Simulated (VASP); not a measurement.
# Ta2N (P-3m1) in VASP: single point with PBEsol

Aim: the single point of Ta2N with PBEsol.

Everything below comes from runs of VASP 6.6.1. Logs are shortened: lines on timing, memory, paths and dates and some standing lists are left out, and cuts for length are marked.

## Step 1: The cell of the first run

Symmetry: P-3m1, No. 164, trigonal system. The conventional cell has a = 3.078 Å, b = 3.078 Å, c = 4.824 Å, α = 90.00°, β = 90.00°, γ = 120.00°. Ta (site symmetry 3m) has 3 N at 2.16 Å and 12 Ta at 2.97 to 3.08 Å within 3.1 Å. Within 2.9 Å of N (site symmetry -3m) lie 6 Ta at 2.16 Å.

## Step 2: Single point, PBEsol

Contents of INCAR:

```
SYSTEM = Ta2N
ALGO     = Normal         ! electronic algorithm
EDIFF    = 1E-6           ! SCF threshold, eV
ENCUT    = 600            ! plane-wave cutoff, eV
GGA      = PS             ! functional
GGA_COMPAT= .FALSE.      
ISIF     = 2              ! what is computed and relaxed
ISMEAR   = 0              ! smearing method
LASPH    = .TRUE.         ! aspherical terms in the spheres
LCHARG   = .FALSE.        ! write CHGCAR
LREAL    = .FALSE.        ! projectors in reciprocal space
LWAVE    = .FALSE.        ! write WAVECAR
NBANDS   = 20             ! bands
NELM     = 120            ! most SCF steps
PREC     = Accurate       ! precision mode
SIGMA    = 0.1            ! smearing width, eV
```

Contents of KPOINTS:

```
k-points
0
G
  6 6 4
  0 0 0
```

Contents of POSCAR:

```
Ta2N
1.0
    3.0783697688     -0.0000000029      0.0000000000
   -1.5391848819      2.6659464235      0.0000000000
    0.0000000000      0.0000000000      4.8237843640
Ta N
2 1
Direct
    0.6666666667      0.3333333333      0.7463734881
    0.3333333333      0.6666666667      0.2536265119
    0.0000000000      0.0000000000      0.0000000000
```

Potentials or basis: VASP PAW PBE potentials, release 64 (Ta_pv, N).

The run is started by

```bash
$ cat potpaw_PBE.64/Ta_pv/POTCAR potpaw_PBE.64/N/POTCAR > POTCAR
$ mpirun -np 1 vasp_std > vasp.out
```

OUTCAR:

```text
SYSTEM = Ta2N
   EDIFF = 1E-6
   ENCUT = 600
   GGA = PS
   ISIF = 2
   ISMEAR = 0
   LASPH = .TRUE.
   LREAL = .FALSE.
   NELM = 120
   PREC = Accurate

 ion  position               nearest neighbor table
   1  0.667  0.333  0.746-   3 2.16   3 2.16   3 2.16   2 2.97   2 2.97   2 2.97   2 3.02   2 3.02
                             2 3.02
   2  0.333  0.667  0.254-   3 2.16   3 2.16   3 2.16   1 2.97   1 2.97   1 2.97   1 3.02   1 3.02
                             1 3.02
   3  0.000  0.000  0.000-   1 2.16   2 2.16   1 2.16   2 2.16   1 2.16   2 2.16

  LATTYP: Found a hexagonal cell.
 ALAT       =     3.0783697688
 C/A-ratio  =     1.5669931575

  Lattice vectors:

 A1 = (   3.0783697688,  -0.0000000029,   0.0000000000)
 A2 = (  -1.5391848819,   2.6659464235,   0.0000000000)
 A3 = (   0.0000000000,   0.0000000000,   4.8237843640)

Analysis of symmetry for initial positions (statically):
=====================================================================
 Subroutine PRICEL returns:
 Original cell was already a primitive cell.

 Routine SETGRP: Setting up the symmetry group for a
 hexagonal supercell.

 Subroutine GETGRP returns: Found 12 space group operations
 (whereof 12 operations were pure point group operations)
 out of a pool of 24 trial point group operations.

The static configuration has the point symmetry D_3d.

Analysis of symmetry for dynamics (positions and initial velocities):
=====================================================================
 Subroutine PRICEL returns:
 Original cell was already a primitive cell.

 Routine SETGRP: Setting up the symmetry group for a
 hexagonal supercell.

 Subroutine GETGRP returns: Found 12 space group operations
 (whereof 12 operations were pure point group operations)
 out of a pool of 24 trial point group operations.

The dynamic configuration has the point symmetry D_3d.

 Subroutine INISYM returns: Found 12 space group operations
 (whereof 12 operations are pure point group operations),
 and found     1 'primitive' translations

----------------------------------------------------------------------------------------

                                     Primitive cell

  volume of cell :      39.5877

  direct lattice vectors                    reciprocal lattice vectors
     3.078369769 -0.000000003  0.000000000     0.324847265  0.187550656  0.000000000
    -1.539184882  2.665946423  0.000000000     0.000000000  0.375101312  0.000000000
     0.000000000  0.000000000  4.823784364     0.000000000  0.000000000  0.207306116

  length of vectors
     3.078369769  3.078369769  4.823784364     0.375101312  0.375101312  0.207306116

  position of ions in fractional coordinates (direct lattice)
     0.666666667  0.333333333  0.746373488
     0.333333333  0.666666667  0.253626512
     0.000000000  0.000000000  0.000000000

  ion indices of the primitive-cell ions
   primitive index   ion index
                 1           1
                 2           2
                 3           3

----------------------------------------------------------------------------------------

 KPOINTS: k-points

Automatic generation of k-mesh.
 Grid dimensions read from file:
 generate k-points for:    6    6    4

 Generating k-lattice:

  Cartesian coordinates                     Fractional coordinates (reciprocal lattice)
     0.054141211  0.031258443  0.000000000     0.166666667  0.000000000  0.000000000
     0.000000000  0.062516885  0.000000000     0.000000000  0.166666667  0.000000000
     0.000000000  0.000000000  0.051826529     0.000000000  0.000000000  0.250000000

  Length of vectors
     0.062516885  0.062516885  0.051826529

  Shift w.r.t. Gamma in fractional coordinates (k-lattice)
     0.000000000  0.000000000  0.000000000

 Subroutine IBZKPT returns following result:
 ===========================================

 Found     24 irreducible k-points:

 Following reciprocal coordinates:
            Coordinates               Weight
  0.000000  0.000000  0.000000      1.000000
  0.166667  0.000000  0.000000      6.000000
  0.333333  0.000000  0.000000      6.000000
  0.500000  0.000000  0.000000      3.000000
  0.166667  0.166667  0.000000      6.000000
  0.333333  0.166667  0.000000     12.000000
[... 16 lines left out ...]
  0.333333  0.166667  0.500000     12.000000
  0.333333  0.333333  0.500000      2.000000
   k-points           NKPTS =     24   k-points in BZ     NKDIM =     24   number of bands    NBANDS=     20
   number of dos      NEDOS =    301   number of ions     NIONS =      3
   total plane-waves  NPLWV =  31360
   dimension x,y,z NGX =    28 NGY =   28 NGZ =   40
   dimension x,y,z NGXF=    56 NGYF=   56 NGZF=   80
   ions per type =               2   1
   NGX,Y,Z   is equivalent  to a cutoff of  15.12, 15.12, 13.79 a.u.
   NGXF,Y,Z  is equivalent  to a cutoff of  30.24, 30.24, 27.57 a.u.
 SYSTEM =  Ta2N
   PREC   = accura    normal or accurate (medium, high low for compatibility)
   ISTART =      0    job   : 0-new  1-cont  2-samecut
   ICHARG =      2    charge: 1-file 2-atom 10-const
   ISPIN  =      1    spin polarized calculation?
   LNONCOLLINEAR =      F non collinear calculations
   LSORBIT =      F    spin-orbit coupling
   LASPH  =      T    aspherical Exc in radial PAW
   ENCUT  =  600.0 eV  44.10 Ry    6.64 a.u.   6.15  6.15  9.63*2*pi/ulx,y,z
   NELM   =    120;   NELMIN=  2; NELMDL= -5     # of ELM steps
   EDIFF  = 0.1E-05   stopping-criterion for ELM
   LREAL  =      F    real-space projection
[... 7 lines left out ...]
   TEBEG  =    0.0;   TEEND  =   0.0 temperature during run
   PSTRESS=    0.0 pullay stress
   NELECT =      27.0000    total number of electrons
   NUPDOWN=      -1.0000    fix difference up-down
   EMIN   =  10.00;   EMAX   =-10.00  energy-range for DOS
   EFERMI =   0.00;   METHOD = LEGACY
   ISMEAR =     0;   SIGMA  =   0.10  broadening in eV -4-tet -1-fermi 0-gaus
   EFERMI_NEDOS =   21; number of points for ismear=-14 and -15
   IALGO  =     38    algorithm
   IMIX   =      4    mixing-type and parameters
     AMIX     =   0.40;   BMIX     =  1.00
     AMIX_MAG =   1.60;   BMIX_MAG =  1.00
  volume/ion in A,a.u.               =      13.20        89.05
  Fermi-wavevector in a.u.,A,eV,Ry     =   1.441040  2.723171 28.253810  2.076596
  Thomas-Fermi vector in A             =   2.559717
   LORBIT       =      0    0 simple, 1 ext, 2 COOP (PROOUT), +10 PAW based schemes
   GGA     = PS    functional components
   LHFCALC =     F    Hartree Fock is set to
   AEXX    =    0.0000 exact exchange contribution
   IVDW    =     0    specifies the selected vdW correction
   LEPSILON=     F    determine dielectric tensor
   LRPA    =     F    only Hartree local field effects (RPA)
 non-spin polarized calculation
 Gauss-broadening in eV      SIGMA  =   0.10
  energy-cutoff  :      600.00
  volume of cell :       39.59
 maximum number of plane-waves:      1339
 NGX is ok and might be reduce to    28

 number of electron      27.0000000 magnetization

 Free energy of the ion-electron system (eV)
  ---------------------------------------------------
  ext. energy  EPLUGINS =         0.00000000
  ---------------------------------------------------
  free energy    TOTEN  =       -36.49073676 eV

  energy without entropy =      -36.48526761  energy(sigma->0) =      -36.48800219

 E-fermi :   7.6953     XC(G=0): -13.1422

 val. band max:        7.6853738966   @ k =   0.1667   0.0000   0.2500
 cond. band min:       7.7837230592   @ k =   0.3333   0.0000   0.5000
 fundamental gap:      0.0983491626
 Fermi energy:         7.6952689972

 k-point     1 :       0.0000    0.0000    0.0000
  band No.  band energies     occupation
      1     -28.0478      2.00000
      2     -27.2255      2.00000
      3     -27.2255      2.00000
      4     -27.0881      2.00000
      5     -27.0881      2.00000
      6     -26.9719      2.00000
[... 12 lines left out ...]
     19       8.8371      0.00000
     20      12.7185      0.00000

 k-point     2 :       0.1667    0.0000    0.0000
  band No.  band energies     occupation
      1     -27.9592      2.00000
      2     -27.4008      2.00000
      3     -27.2864      2.00000
      4     -27.2579      2.00000
      5     -27.1036      2.00000
      6     -27.0082      2.00000
[... 12 lines left out ...]
     19      10.7260      0.00000
     20      12.5577      0.00000

 k-point     3 :       0.3333    0.0000    0.0000
  band No.  band energies     occupation
      1     -27.7894      2.00000
      2     -27.7074      2.00000
      3     -27.5625      2.00000
      4     -27.3947      2.00000
      5     -27.1461      2.00000
      6     -27.1205      2.00000
[... 12 lines left out ...]
     19      11.9818      0.00000
     20      13.2198      0.00000

 k-point     4 :       0.5000    0.0000    0.0000
  band No.  band energies     occupation
      1     -27.9360      2.00000
      2     -27.7083      2.00000
      3     -27.5685      2.00000
      4     -27.4451      2.00000
      5     -27.2296      2.00000
      6     -27.1702      2.00000
[... 12 lines left out ...]
     19      12.0630      0.00000
     20      12.2394      0.00000

 k-point     5 :       0.1667    0.1667    0.0000
  band No.  band energies     occupation
      1     -27.8098      2.00000
      2     -27.5816      2.00000
      3     -27.5660      2.00000
      4     -27.3187      2.00000
      5     -27.1919      2.00000
      6     -27.0838      2.00000
[... 12 lines left out ...]
     19      12.3587      0.00000
     20      12.5577      0.00000
[... 353 lines left out ...]
      6     -27.2268      2.00000
[... 12 lines left out ...]
     19      12.1714      0.00000
     20      14.2676      0.00000

 k-point    22 :       0.1667    0.1667    0.5000
  band No.  band energies     occupation
      1     -27.7955      2.00000
      2     -27.6893      2.00000
      3     -27.3315      2.00000
      4     -27.3312      2.00000
      5     -27.2103      2.00000
      6     -27.1994      2.00000
[... 12 lines left out ...]
     19      11.7110      0.00000
     20      12.0747      0.00000

 k-point    23 :       0.3333    0.1667    0.5000
  band No.  band energies     occupation
      1     -27.9202      2.00000
      2     -27.8620      2.00000
      3     -27.4657      2.00000
      4     -27.4465      2.00000
      5     -27.1828      2.00000
      6     -27.1776      2.00000
[... 12 lines left out ...]
     19      12.3076      0.00000
     20      13.5753      0.00000

 k-point    24 :       0.3333    0.3333    0.5000
  band No.  band energies     occupation
      1     -27.8116      2.00000
      2     -27.8116      2.00000
      3     -27.6876      2.00000
      4     -27.6142      2.00000
      5     -27.1522      2.00000
      6     -27.1522      2.00000
[... 12 lines left out ...]
     19      13.3642      0.00000
     20      13.5028      0.00000

------------------------ aborting loop because EDIFF is reached ----------------------------------------

  FORCE on cell =-STRESS in cart. coord.  units (eV):
  Direction    XX          YY          ZZ          XY          YZ          ZX
  --------------------------------------------------------------------------------------
  -------------------------------------------------------------------------------------
  Total        0.2432570      0.2432570      0.0485704     -0.0000000      0.0000000     -0.0000000
  in kB        9.8450023      9.8450023      1.9657214     -0.0000000      0.0000000     -0.0000000
  external PRESSURE =       7.2185753 kB  Pullay stress =       0.0000000 kB

 VOLUME and BASIS-vectors are now :
 -----------------------------------------------------------------------------
  energy-cutoff  :      600.00
  volume of cell :       39.59
      direct lattice vectors                 reciprocal lattice vectors
     3.078369769 -0.000000003  0.000000000     0.324847265  0.187550656  0.000000000
    -1.539184882  2.665946423  0.000000000     0.000000000  0.375101312  0.000000000
     0.000000000  0.000000000  4.823784364     0.000000000  0.000000000  0.207306116

 POSITION                                       TOTAL-FORCE (eV/Angst)
 -----------------------------------------------------------------------------------
      1.53918      0.88865      3.60034        -0.000000     -0.000000      0.157539
      0.00000      1.77730      1.22344         0.000000      0.000000     -0.157539
      0.00000      0.00000      0.00000         0.000000      0.000000      0.000000
 -----------------------------------------------------------------------------------
    total drift:                               -0.000000      0.000000      0.000000

  FREE ENERGIE OF THE ION-ELECTRON SYSTEM (eV)
  ---------------------------------------------------
  free  energy   TOTEN  =       -36.4907367637 eV

  energy  without entropy=      -36.4852676108  energy(sigma->0) =      -36.48800219
```

Wall time 51 s (1 thread of Intel Xeon 8481C, shared host); peak memory 0.19 GiB.

What came out:

```
Free energy            : -36.4907 eV
Pressure               : 0.7 GPa
Largest force          : 0.158 eV/Å
Band gap on the k mesh : zero (an odd number of electrons rules out a gap without spin polarisation)
```

Forces in eV/Å, atoms in the order of the input:
```
Ta   0.000  0.000  0.158
Ta   0.000  0.000 -0.158
N    0.000  0.000  0.000
```

Stress tensor (GPa, compression positive):
```
0.98 0.00 0.00
0.00 0.98 0.00
0.00 0.00 0.20
```

Levels at points of the mesh, in eV from the Fermi level:
```csv
k point,band 10,band 11,band 12,band 13,band 14,band 15,band 16,band 17
"(0.00, 0.00, 0.00)",-6.35,-5.01,-0.82,-0.37,-0.37,0.17,0.17,0.24
"(0.50, 0.00, 0.00)",-6.65,-4.81,-2.72,-1.44,1.75,1.89,3.75,4.04
"(0.00, 0.00, 0.50)",-6.53,-3.01,-2.77,-1.28,-1.28,1.75,1.96,2.24
"(0.50, 0.00, 0.50)",-6.37,-3.52,-2.24,-2.20,-0.32,0.69,3.31,3.55
```

Caveat: the k points lie up to 0.39 Å⁻¹ apart, too coarse for converged energies and pressures of a metal; the PAW data sets were made with another functional, which shifts forces and pressure a little; spin-orbit coupling is left out, which moves the levels of the heavy elements.

The gap in the log of VASP goes by the Fermi energy; the results here count the filled bands.